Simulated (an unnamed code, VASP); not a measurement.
**One calculation of Zr3SnO8, two programs**

The input INCAR:

```
SYSTEM = Zr3SnO8
  PREC = Accurate
  ENCUT = 600
  EDIFF = 1E-6
  ISMEAR = 0
  SIGMA = 0.1
  LREAL = .False.
  LASPH = .True.
  NELM = 100
  ALGO = Normal
  ISIF = 3
  LWAVE = .False.
  LCHARG = .False.
  GGA = PE
  IBRION = 2
  NSW = 100
  EDIFFG = -0.05
```

KPOINTS

```
Automatic mesh
0
Gamma
  4 4 4
  0 0 0
```

POSCAR

```
Zr3SnO8
1.0
    5.2507801402      0.0000000000      0.0000000000
    0.0000000000      5.0347922721      0.0000000000
    0.0000000000      0.0000000000      5.0628811603
Sn Zr O
1 3 8
Direct
    0.0330060000      0.2674791800      0.2414403500
    0.4669940000      0.2674791800      0.7414403500
    0.5330060000      0.7325208200      0.2414403500
    0.9669940000      0.7325208200      0.7414403500
    0.3678725500      0.0713546000      0.3792672600
    0.1321274500      0.0713546000      0.8792672600
    0.7339485200      0.4601169500      0.4922923900
    0.7660514800      0.4601169500      0.9922923900
    0.2660514800      0.5398830500      0.9922923900
    0.2339485200      0.5398830500      0.4922923900
    0.8678725500      0.9286454000      0.3792672600
    0.6321274500      0.9286454000      0.8792672600
```

Input for the unnamed code:

```yaml
crystal:
  lattice:
    - [5.2507801402, 0.0, 0.0]
    - [0.0, 5.0347922721, 0.0]
    - [0.0, 0.0, 5.0628811603]
  atoms:
    - { symbol: Sn, position: [0.033006, 0.26747918, 0.24144035] }
    - { symbol: Zr, position: [0.466994, 0.26747918, 0.74144035] }
    - { symbol: Zr, position: [0.533006, 0.73252082, 0.24144035] }
    - { symbol: Zr, position: [0.966994, 0.73252082, 0.74144035] }
    - { symbol: O, position: [0.36787255, 0.0713546, 0.37926726] }
    - { symbol: O, position: [0.13212745, 0.0713546, 0.87926726] }
    - { symbol: O, position: [0.73394852, 0.46011695, 0.49229239] }
    - { symbol: O, position: [0.76605148, 0.46011695, 0.99229239] }
    - { symbol: O, position: [0.26605148, 0.53988305, 0.99229239] }
    - { symbol: O, position: [0.23394852, 0.53988305, 0.49229239] }
    - { symbol: O, position: [0.86787255, 0.9286454, 0.37926726] }
    - { symbol: O, position: [0.63212745, 0.9286454, 0.87926726] }
basis:
  ecutwfc: 420
kpoints:
  mp_grid: { grid: [4, 4, 4] }
hamiltonian:
  xc: pbe
  pseudopotentials: { kind: paw, paw: { folder: soft_1 } }
scf:
  occupations: { method: gaussian, width: 0.1 }
output:
  forces: true
  stress: true
  eigenvalues: true
relax:
  adjacent_minimum: "off"
  f_tol: 0.05
  max_steps: 80
  cell: { stress_tol: 0.5 }
```

Alike in both runs: task relaxation of cell and atoms; functional PBE; k mesh 4 × 4 × 4; occupations gaussian, width 0.1 eV; no spin polarisation.

|  | VASP | unnamed code |
| --- | --- | --- |
| version | VASP 6.6.1 | unnamed code |
| potentials or method | VASP PAW PBE potentials, release 64 (Sn_d, Zr_sv, O) | scalar-relativistic, plane waves, PAW |
| plane-wave cutoff (eV) | 600 | 420 |
| valence electrons in the cell | 98 | 98 |

|  | VASP | unnamed code | unnamed code less VASP |
| --- | --- | --- | --- |
| gap on the k mesh at the Fermi level, each at its own relaxed structure (eV) | 3.33 | 3.35 | +0.013 |
| relaxed volume (Å³/atom) | 12.14 | 12.12 | -0.020 |
| relaxed length of the cell vector where the two differ most in proportion (Å) | 5.473 | 5.468 | -0.0054 |

Cost of the runs:

|  | unnamed code | VASP |
| --- | --- | --- |
| wall time | 62 s | not given |
| run on | 8 threads | 1 core |
| processor | Intel Xeon Platinum 8259CL (Skylake/Cascade Lake) | Intel Xeon 6975P-C (Granite Rapids) |
| launch command | `dft run input.yaml --threads 8 --pin off --max-ram 20480MiB --backend cpu --events-out ev --progress --plain --runs-dir out` | `mpirun -np 1 vasp_std > vasp.out` |

Each run was timed once on a shared host, so it is rough. The unnamed code's time covers its whole relaxation, of 13 steps. The unnamed code was a development build.
